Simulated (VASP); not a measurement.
Tl2Se:

```
CELL_PARAMETERS angstrom
4.95392 0.00000 0.00000
-2.47696 4.29022 0.00000
0.00000 0.00000 4.98952
ATOMIC_POSITIONS crystal
Tl 0.33333 0.66667 0.00000
Tl 0.66667 0.33333 0.00000
Se 0.00000 0.00000 0.50000
```

The cell was generated, and may not be a known phase.

| Item | Value |
| --- | --- |
| Program | VASP 6.6.1 |
| Task | relaxation of cell and atoms |
| Functional | PBE |
| Potentials or basis | VASP PAW PBE potentials, release 64 (Tl_d, Se) |
| Cutoff | 500 eV |
| k mesh | 3 × 3 × 3 |
| Occupations | gaussian, width 0.15 eV |
| Spin | no spin polarisation |

At the start: pressure 0.3 GPa; volume 35.35 Å³/atom.

Task: Where does the relaxation end?

Result: Over 8 steps the energy falls by 253.2 meV/atom and the volume is 31.35 Å³/atom (-11.3 %); space group P6/mmm (No. 191, to 0.1 Å) before and after.

Step by step:
| step | energy change (eV) | largest force (eV/Å) | pressure (GPa) | volume (Å³) |
| --- | --- | --- | --- | --- |
| 1 | 0.0000 | 0.0000 | 0.34 | 106.04 |
| 2 | -0.4313 | 0.0000 | -1.31 | 106.72 |
| 3 | -0.6114 | 0.0000 | -1.99 | 106.50 |
| 4 | -0.6101 | 0.0000 | -2.95 | 103.76 |
| 5 | -0.6519 | 0.0000 | -2.52 | 105.41 |
| 6 | -0.6549 | 0.0000 | -2.30 | 106.07 |
| 7 | -0.7522 | 0.0000 | -0.75 | 96.82 |
| 8 | -0.7597 | 0.0000 | -0.09 | 94.05 |

Final structure:
```yaml
crystal:
  lattice:
    - [5.29975, 0.00000, 0.00000]
    - [-2.64988, 4.58972, 0.00000]
    - [0.00000, 0.00000, 3.86633]
  atoms:
    - { symbol: Tl, position: [0.33333, 0.66667, 0.00000] }
    - { symbol: Tl, position: [0.66667, 0.33333, 0.00000] }
    - { symbol: Se, position: [0.00000, 0.00000, 0.50000] }
```

Caveat: the k points lie up to 0.54 Å⁻¹ apart in the final cell; a cell axis changed by over 15 % at a fixed basis, so the end point is rough.

The PBE cell relaxation behind this (3 atoms in its input) needed 55 s of wall time on one MPI rank of Intel Xeon 8481C. Command: `mpirun -np 1 vasp_std > vasp.out`. The host was shared with other jobs.
